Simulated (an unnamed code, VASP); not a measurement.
# One calculation of La2O, two programs

```
CELL_PARAMETERS angstrom
3.80000 0.00000 0.00000
-1.90000 3.29090 0.00000
0.00000 0.00000 17.00000
ATOMIC_POSITIONS crystal
La 0.33333 0.66667 0.08800
La 0.66667 0.33333 0.27000
La 0.66667 0.33333 0.91200
La 0.33333 0.66667 0.73000
La 0.33333 0.66667 0.42300
La 0.66667 0.33333 0.57700
O 0.66667 0.33333 0.12800
O 0.33333 0.66667 0.87200
O 0.00000 0.00000 0.00000
```

Alike in both runs: task relaxation of cell and atoms; functional PBE; k mesh 5 × 5 × 1; occupations gaussian, width 0.2 eV; no spin polarisation.

|  | VASP | unnamed code |
| --- | --- | --- |
| version | VASP 6.6.1 | unnamed code |
| potentials or method | VASP PAW PBE potentials, release 64 (La, O) | scalar-relativistic, plane waves, PAW |
| plane-wave cutoff (eV) | 600 | 420 |
| valence electrons in the cell | 84 | 84 |

The unnamed code gave:

```
gap on the k mesh at the Fermi level, each at its own relaxed structure (eV)  : none
relaxed volume (Å³/atom)                                                      : 26.51
relaxed length of the cell vector where the two differ most in proportion (Å) : 18.520
```

What did VASP give for the same quantities?

gap on the k mesh at the Fermi level, each at its own relaxed structure (eV): none; relaxed volume (Å³/atom): 26.59; relaxed length of the cell vector where the two differ most in proportion (Å): 18.612.

A gap of «none» marks a metal or a gap that the smearing closes.

The k mesh is coarse, so the values compare programs but aren't converged. Neither program's run includes spin-orbit coupling.

Time and hardware:

|  | VASP | unnamed code |
| --- | --- | --- |
| wall time | not given | 20 s |
| run on | 1 core | 1 thread |
| processor | Intel Xeon 6975P-C (Granite Rapids) | Intel Xeon 6975P-C (Granite Rapids) |
| launch command | `mpirun -np 1 vasp_std > vasp.out` | `dft run input.yaml --threads 1 --pin off --max-ram 2560MiB --backend cpu --events-out ev --progress --plain --runs-dir out` |

Each time is that of a single run on a host shared with other jobs, which can slow it. The unnamed code's time covers its whole relaxation, of 6 steps. The unnamed code was a development build. These times show the scale of the cost.
